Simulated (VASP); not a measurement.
# GaSi7O15 (a cell with a defect) in VASP: a series of runs

The runs below take GaSi7O15 (a cell with a defect) through single point, with PBE.

Everything below comes from runs of VASP 6.6.1. Logs are shortened: lines on timing, memory, paths and dates and some standing lists are left out, and cuts for length are marked.

## (1) The cell of the first run

The cell holds a defect, 23 atoms: a = 8.726 Å, b = 8.726 Å, c = 7.186 Å, α = 65.69°, β = 65.69°, γ = 48.63°.

## (2) Single point, PBE, collinear spin

Contents of INCAR:

```
SYSTEM = GaSi7O15
PREC = Accurate ; ENCUT = 520
EDIFF = 1E-6 ; ISMEAR = -1
SIGMA = 0.01 ; LREAL = .False.
LASPH = .True. ; NELM = 200
ALGO = Normal ; ISIF = 2
LWAVE = .False. ; LCHARG = .True.
ISPIN = 2 ; MAGMOM = 0 0 0 0.05 0 0 0 0.03 0 0 0 0.05 0 0 0.05 0 0.05 0 0 0.04 0.04 0 0.05
LORBIT = 11 ; NUPDOWN = 1.0
GGA = PE ; LELF = .True.
LVHAR = .True. ; NBANDS = 86
GGA_COMPAT = .False.
```

Contents of KPOINTS:

```
regular mesh
0
Gamma
  1 1 1
  0 0 0
```

Contents of POSCAR:

```
GaSi7O15
1.0
    0.0000000000      5.0813926900      7.0944098900
    5.0813926900      0.0000000000      7.0944098900
    5.0813926900      5.0813926900      0.0000000000
Si Ga O
7 1 15
Direct
    0.2552094057      0.2466138944      0.4960597504
    0.7366674844      0.7653940065      0.9940344037
    0.1156258317      0.6282291337      0.1198488983
    0.6233406772      0.1456044019      0.6136328436
    0.3942833914      0.8591763969      0.3744514269
    0.8848635465      0.3589799089      0.8768840249
    0.0144086791      0.0011376539      0.2543955974
    0.5100507615      0.4756776424      0.7456615572
    0.0240852625      0.3401494099      0.6402950062
    0.4980766262      0.8837053071      0.1250640550
    1.0776547423      0.7962189836      0.2113747899
    0.3937243975      0.2330908868      0.6122684799
    0.8861715662      0.6989567451      1.1320329927
    0.1600480578      0.9352292020      0.3973315202
    0.6910853652      0.3604271423      0.9042361718
    0.0328479070      0.1573193964      0.0391135904
    0.5443667925      0.6185635700      0.4849440658
    0.3735583035      0.0118099070      0.4740415819
    0.8091130622      0.5695501403      0.9238780663
    0.2419747092      0.6188094363      0.8817947867
    0.7711785004      0.1310509822      0.3852837640
    0.2420975393      0.3984135964      0.2686777347
    0.7417879552      0.9357519460      0.7807252622
```

Potentials or basis: VASP PAW PBE potentials, release 64 (Si, Ga_d, O).

Command:

```bash
cat potpaw_PBE.64/Si/POTCAR potpaw_PBE.64/Ga_d/POTCAR potpaw_PBE.64/O/POTCAR > POTCAR
mpirun -np 1 vasp_gam > vasp.out
```

OUTCAR:

```text
SYSTEM = GaSi7O15
   PREC = Accurate
   ENCUT = 520
   EDIFF = 1E-6
   ISMEAR = -1
   LREAL = .False.
   LASPH = .True.
   NELM = 200
   ISIF = 2
   ISPIN = 2
   LORBIT = 11
   NUPDOWN = 1.0
   GGA = PE

 ion  position               nearest neighbor table
   1  0.255  0.247  0.496-   9 1.61  22 1.62  18 1.62  12 1.65   6 3.10   4 3.11   5 3.13   3 3.13

   2  0.737  0.765  0.994-  19 1.61  13 1.62  10 1.62  23 1.65   5 2.99   3 3.09   4 3.14
   3  0.116  0.628  0.120-  20 1.61  22 1.63  11 1.63  13 1.63   2 3.09   1 3.13
   4  0.623  0.146  0.614-  23 1.60  21 1.61  12 1.61   8 2.81   7 3.10   1 3.11   2 3.14
   5  0.394  0.859  0.374-  17 1.61  14 1.63  18 1.64  10 1.64   2 2.99   7 3.05   1 3.13
   6  0.885  0.359  0.877-  15 1.61  19 1.63   9 1.63  16 1.63   7 3.04   1 3.10
   7  0.014  0.001  0.254-  11 1.61  14 1.62  16 1.62  21 1.65   6 3.04   5 3.05   4 3.10
   8  0.510  0.476  0.746-  15 1.80  20 1.80  17 1.81   4 2.81
   9  0.024  0.340  0.640-   1 1.61   6 1.63
  10  0.498  0.884  0.125-   2 1.62   5 1.64
  11  0.078  0.796  0.211-   7 1.61   3 1.63
  12  0.394  0.233  0.612-   4 1.61   1 1.65
  13  0.886  0.699  0.132-   2 1.62   3 1.63
  14  0.160  0.935  0.397-   7 1.62   5 1.63
  15  0.691  0.360  0.904-   6 1.61   8 1.80
  16  0.033  0.157  0.039-   7 1.62   6 1.63
  17  0.544  0.619  0.485-   5 1.61   8 1.81
  18  0.374  0.012  0.474-   1 1.62   5 1.64
  19  0.809  0.570  0.924-   2 1.61   6 1.63
  20  0.242  0.619  0.882-   3 1.61   8 1.80
  21  0.771  0.131  0.385-   4 1.61   7 1.65
  22  0.242  0.398  0.269-   1 1.62   3 1.63
  23  0.742  0.936  0.781-   4 1.60   2 1.65

  LATTYP: Found a body centered tetragonal cell.
 ALAT       =     7.1861744579
 C/A-ratio  =     1.9744608015

  Lattice vectors:

 A1 = (  -5.0813926900,   0.0000000000,   7.0944098900)
 A2 = (   5.0813926900,   0.0000000000,   7.0944098900)
 A3 = (   0.0000000000,   5.0813926900,  -7.0944098900)

Analysis of symmetry for initial positions (statically):
=====================================================================
 Subroutine PRICEL returns:
 Original cell was already a primitive cell.

 Routine SETGRP: Setting up the symmetry group for a
 body centered tetragonal supercell.

 Subroutine GETGRP returns: Found  1 space group operations
 (whereof  1 operations were pure point group operations)
 out of a pool of 16 trial point group operations.

The static configuration has the point symmetry C_1 .

Analysis of symmetry for dynamics (positions and initial velocities):
=====================================================================
 Subroutine PRICEL returns:
 Original cell was already a primitive cell.
[... 183 lines left out ...]
  ---------------------------------------------------
  free energy    TOTEN  =      -173.75743079 eV

  energy without entropy =     -173.75743079  energy(sigma->0) =     -173.75743079

 E-fermi :  -0.2149     XC(G=0):  -8.0488

 val. band max:        0.3271081527   @ k =   0.0000   0.0000   0.0000
 cond. band min:       1.4967994642   @ k =   0.0000   0.0000   0.0000
 fundamental gap:      1.1696913116
 Fermi energy:         0.6607734699

 spin component 1

 k-point     1 :       0.0000    0.0000    0.0000
  band No.  band energies     occupation
      1     -19.7945      1.00000
      2     -19.0890      1.00000
      3     -19.0555      1.00000
      4     -19.0208      1.00000
      5     -18.7829      1.00000
      6     -18.7574      1.00000
[... 69 lines left out ...]
     76       8.8210      0.00000
     77       8.9033      0.00000
 Fermi energy:        -0.2148508029

 spin component 2

 k-point     1 :       0.0000    0.0000    0.0000
  band No.  band energies     occupation
      1     -19.7551      1.00000
      2     -19.0520      1.00000
      3     -19.0197      1.00000
      4     -18.9695      1.00000
      5     -18.7697      1.00000
      6     -18.7465      1.00000
[... 69 lines left out ...]
     76       8.8405      0.00000
     77       8.9382      0.00000
 [bands above 77 left out]

------------------------ aborting loop because EDIFF is reached ----------------------------------------

  FORCE on cell =-STRESS in cart. coord.  units (eV):
  Direction    XX          YY          ZZ          XY          YZ          ZX
  --------------------------------------------------------------------------------------
  -------------------------------------------------------------------------------------
  Total       -0.3548716      3.3648857      2.8912935      0.0866008      0.0317214     -3.0121651
  in kB       -1.5519226     14.7152996     12.6441888      0.3787219      0.1387239    -13.1727840
  external PRESSURE =       8.6025219 kB  Pullay stress =       0.0000000 kB

 VOLUME and BASIS-vectors are now :
 -----------------------------------------------------------------------------
  energy-cutoff  :      520.00
  volume of cell :      366.36
      direct lattice vectors                 reciprocal lattice vectors
     0.000000000  5.081392690  7.094409890    -0.098398221  0.098398221  0.070478025
     5.081392690  0.000000000  7.094409890     0.098398221 -0.098398221  0.070478025
     5.081392690  5.081392690  0.000000000     0.098398221  0.098398221 -0.070478025

 POSITION                                       TOTAL-FORCE (eV/Angst)
 -----------------------------------------------------------------------------------
      3.77382      3.81749      3.56014         0.006926      0.015969      0.010148
      8.94035      8.79438     10.65624        -0.025636     -0.018804      0.014967
      3.80128      1.19654      5.27721         0.036023      0.026187     -0.015793
      3.85798      6.28555      5.45521         0.059711      0.006027      0.038903
      6.26855      3.90624      8.89256         0.031765     -0.014677      0.015631
      6.27991      8.95213      8.82434         0.000518      0.014818      0.054420
[... 15 lines left out ...]
      3.38975      2.59545      4.54405         0.015086     -0.008707     -0.004362
      8.72209      7.73649     11.90116         0.006031      0.021976     -0.036924
 -----------------------------------------------------------------------------------
    total drift:                               -0.001640      0.000530     -0.000401

  FREE ENERGIE OF THE ION-ELECTRON SYSTEM (eV)
  ---------------------------------------------------
  free  energy   TOTEN  =      -173.7574307939 eV

  energy  without entropy=     -173.7574307939  energy(sigma->0) =     -173.75743079

 total charge

# of ion       s       p       d       tot
------------------------------------------
    1        0.640   0.979   0.000   1.619
    2        0.639   0.981   0.000   1.620
    3        0.640   0.980   0.000   1.620
    4        0.669   0.943   0.000   1.613
    5        0.647   0.983   0.000   1.630
    6        0.642   0.983   0.000   1.624
[... 15 lines left out ...]
   22        1.546   3.694   0.000   5.240
   23        1.552   3.671   0.000   5.223
--------------------------------------------------
tot         28.505  62.609  10.227 101.340

 magnetization (x)

# of ion       s       p       d       tot
------------------------------------------
    1        0.004   0.003   0.000   0.007
    2        0.002   0.002   0.000   0.003
    3        0.001   0.001   0.000   0.002
    4        0.051   0.083   0.000   0.134
    5        0.003   0.002   0.000   0.006
    6        0.002   0.002   0.000   0.004
[... 15 lines left out ...]
   22        0.000   0.001   0.000   0.001
   23        0.006   0.045   0.000   0.051
--------------------------------------------------
tot          0.128   0.414   0.023   0.566
```

OSZICAR:

```text
N       E                     dE             d eps       ncg     rms          rms(c)
DAV:   1     0.165104583015E+04    0.16510E+04   -0.67871E+04   372   0.165E+03
DAV:   2     0.388246262907E+02   -0.16122E+04   -0.15232E+04   440   0.471E+02
DAV:   3    -0.186221164548E+03   -0.22505E+03   -0.22199E+03   372   0.180E+02
DAV:   4    -0.198280727442E+03   -0.12060E+02   -0.11963E+02   432   0.453E+01
DAV:   5    -0.198632350317E+03   -0.35162E+00   -0.35017E+00   416   0.743E+00    0.387E+01
DAV:   6    -0.173454464011E+03    0.25178E+02   -0.99395E+01   496   0.479E+01    0.173E+01
DAV:   7    -0.173767674572E+03   -0.31321E+00   -0.61939E+00   408   0.798E+00    0.730E+00
DAV:   8    -0.173733505445E+03    0.34169E-01   -0.53263E-01   434   0.321E+00    0.281E+00
DAV:   9    -0.173743665679E+03   -0.10160E-01   -0.71918E-02   448   0.134E+00    0.125E+00
DAV:  10    -0.173754295834E+03   -0.10630E-01   -0.27842E-02   402   0.648E-01    0.416E-01
DAV:  11    -0.173756202353E+03   -0.19065E-02   -0.24882E-03   512   0.328E-01    0.235E-01
DAV:  12    -0.173757295413E+03   -0.10931E-02   -0.15368E-03   402   0.180E-01    0.652E-02
DAV:  13    -0.173757386265E+03   -0.90852E-04   -0.21098E-04   416   0.735E-02    0.318E-02
DAV:  14    -0.173757426173E+03   -0.39908E-04   -0.86475E-05   392   0.433E-02    0.180E-02
DAV:  15    -0.173757429726E+03   -0.35537E-05   -0.13254E-05   440   0.185E-02    0.106E-02
DAV:  16    -0.173757430750E+03   -0.10231E-05   -0.54647E-06   384   0.990E-03    0.583E-03
DAV:  17    -0.173757430794E+03   -0.44243E-07   -0.43468E-07   272   0.410E-03
   1 F= -.17375743E+03 E0= -.17375743E+03  d E =-.118836E-10  mag=     1.0000
```

stdout:

```text
POSCAR found type information on POSCAR SiGaO
 POSCAR found :  3 types and      23 ions
 scaLAPACK will be used
 -----------------------------------------------------------------------------
|                                                                             |
|                                                                             |
|     You have a (more or less) 'large supercell' and for larger cells it     |
|     might be more efficient to use real-space projection operators.         |
|     Therefore, try LREAL= Auto in the INCAR file.                           |
|     Mind: For very accurate calculation, you might also keep the            |
|     reciprocal projection scheme (i.e. LREAL=.FALSE.).                      |
|                                                                             |
 -----------------------------------------------------------------------------

 LDA part: xc-table for (Slater+PW92), standard interpolation
 POSCAR, INCAR and KPOINTS ok, starting setup
 FFT: planning ... GRIDC
 FFT: planning ... GRID_SOFT
 FFT: planning ... GRID
 WAVECAR not read
 entering main loop
```

Run time: 1.9 min. Hardware: 1 thread of AMD EPYC 7R13 (Zen 3), shared host; peak memory 0.73 GiB.

What came out:

* Free energy: -173.7574 eV
* Pressure: 0.9 GPa
* Largest force: 0.072 eV/Å
* Net moment: 1.00 μB per cell
* Site moments: Si +0.01, +0.00, +0.13 (each value once); Ga +0.11; O +0.00, +0.04, -0.00, +0.05 (each value once) μB
* Valence electrons inside the program's atomic spheres: Si 1.62, 1.61, 1.63 (each value once); Ga 11.80; O 5.24, 5.23, 5.22, 5.14, 5.13, 5.25 (each value once)

Forces on the atoms (eV/Å):
```
Si   0.007  0.016  0.010
Si  -0.026 -0.019  0.015
Si   0.036  0.026 -0.016
Si   0.060  0.006  0.039
Si   0.032 -0.015  0.016
Si   0.001  0.015  0.054
Si   0.022  0.008 -0.022
Ga  -0.023 -0.004 -0.018
O    0.013  0.020  0.000
O    0.015  0.012 -0.012
O   -0.010 -0.014 -0.009
O   -0.020 -0.035 -0.020
O   -0.008  0.006  0.014
O   -0.009  0.001  0.012
O    0.001 -0.025 -0.029
O    0.000 -0.022  0.003
O   -0.018  0.028 -0.014
O   -0.009 -0.013 -0.012
O   -0.012 -0.004 -0.009
O   -0.034 -0.009  0.019
O   -0.040  0.008  0.019
O    0.015 -0.009 -0.004
O    0.006  0.022 -0.037
```

Caveat: the k points lie up to 0.98 Å⁻¹ apart; the total moment is fixed, so each spin has its own Fermi level.

## (3) Single point, PBE, collinear spin

Contents of INCAR:

```
SYSTEM = GaSi7O15
PREC = Accurate ; ENCUT = 520
EDIFF = 1E-6 ; ISMEAR = -1
SIGMA = 0.01 ; LREAL = .FALSE.
LASPH = .TRUE. ; NELM = 200
ALGO = Normal ; ISIF = 2
LWAVE = .FALSE. ; LCHARG = .FALSE.
ISPIN = 2 ; MAGMOM = 0 0 0.05 0 0 0 0 0.03 0 0 0.04 0 0.05 0 0.05 0 0.05 0 0 0.04 0 0.05 0
LORBIT = 11 ; NUPDOWN = 1.0
GGA = PE ; NBANDS = 86
GGA_COMPAT = .FALSE.
```

Contents of KPOINTS:

```
regular mesh
0
G
  1 1 1
  0 0 0
```

Contents of POSCAR:

```
GaSi7O15
1.0
    0.0000000000      5.0813926900      7.0944098900
    5.0813926900      0.0000000000      7.0944098900
    5.0813926900      5.0813926900      0.0000000000
Si Ga O
7 1 15
Direct
    0.2532679520      0.2432275791      0.5012367086
    0.7710188492      0.7247206490      1.0034611237
    0.1460160870      0.6168020193      0.1218051929
    0.6288614585      0.1094031264      0.6408635281
    0.3650166132      0.8728309101      0.3793100527
    0.8655699694      0.3825534805      0.8709513898
    0.0024416031      0.0074860865      0.2347398078
    0.4765872484      0.5035737576      0.7737951892
    0.0180325751      0.3546962300      0.6396201323
    0.5756581985      0.7879180887      0.1979554864
    1.1285403515      0.7640337842      0.2208231185
    0.4002612576      0.2335111003      0.5938205693
    0.9364242632      0.7333293894      1.0467103897
    0.1619101119      1.0235274267      0.2723488755
    0.6242470914      0.5356819581      0.8523795645
   -0.0627665267      0.1509485323      0.0115172075
    0.3601608369      0.6844285452      0.5500383200
    0.3550533019      0.0114691804      0.4876187079
    0.8962231791      0.4869182076      0.9844925089
    0.6154075666      0.2354580670      0.7660342743
    0.7974273264      0.0752053639      0.4196365535
    0.2374402692      0.3856100011      0.2618771473
    0.7022856513      0.8784280334      0.7844490718
```

Potentials or basis: VASP PAW PBE potentials, release 64 (Si, Ga_d, O).

Command:

```bash
cat potpaw_PBE.64/Si/POTCAR potpaw_PBE.64/Ga_d/POTCAR potpaw_PBE.64/O/POTCAR > POTCAR
mpirun -np 1 vasp_gam > vasp.out
```

Run time: 1.7 min. Hardware: 1 thread of AMD EPYC 7R13 (Zen 3), shared host; peak memory 0.73 GiB.

It converged, with:

| Quantity | Value |
| --- | --- |
| Free energy | -173.7581 eV |
| Pressure | 0.9 GPa |
| Largest force | 0.074 eV/Å |
| Net moment | 1.00 μB per cell |
| Site moments | Si +0.01, +0.00, +0.13 (each value once); Ga +0.11; O +0.00, +0.04, +0.05, -0.00 (each value once) μB |
| Valence electrons inside the program's atomic spheres | Si 1.62, 1.61, 1.63 (each value once); Ga 11.79; O 5.23, 5.25, 5.22, 5.24, 5.13, 5.14 (each value once) |

Forces on the atoms (eV/Å):
```
Si  -0.010 -0.017  0.013
Si   0.029  0.020  0.017
Si  -0.058 -0.016  0.044
Si  -0.038 -0.021 -0.020
Si  -0.014 -0.001  0.051
Si  -0.034  0.018  0.015
Si  -0.007  0.010 -0.025
Ga   0.016 -0.001 -0.018
O    0.010  0.008 -0.006
O    0.012 -0.005 -0.008
O    0.036 -0.010  0.021
O   -0.010  0.010  0.003
O   -0.004 -0.022 -0.032
O   -0.002  0.008  0.004
O    0.019 -0.033 -0.022
O    0.005 -0.008  0.011
O    0.001  0.026 -0.038
O   -0.009 -0.010 -0.006
O   -0.013  0.002 -0.010
O    0.041  0.009  0.026
O    0.009  0.009 -0.006
O    0.013  0.036 -0.026
O    0.009 -0.009  0.013
```

Stress tensor (GPa, compression positive):
```
-0.12  0.05  1.34
 0.05  1.52 -0.12
 1.34 -0.12  1.31
```

Caveat: the k points lie up to 0.98 Å⁻¹ apart; the total moment is fixed, so each spin has its own Fermi level.
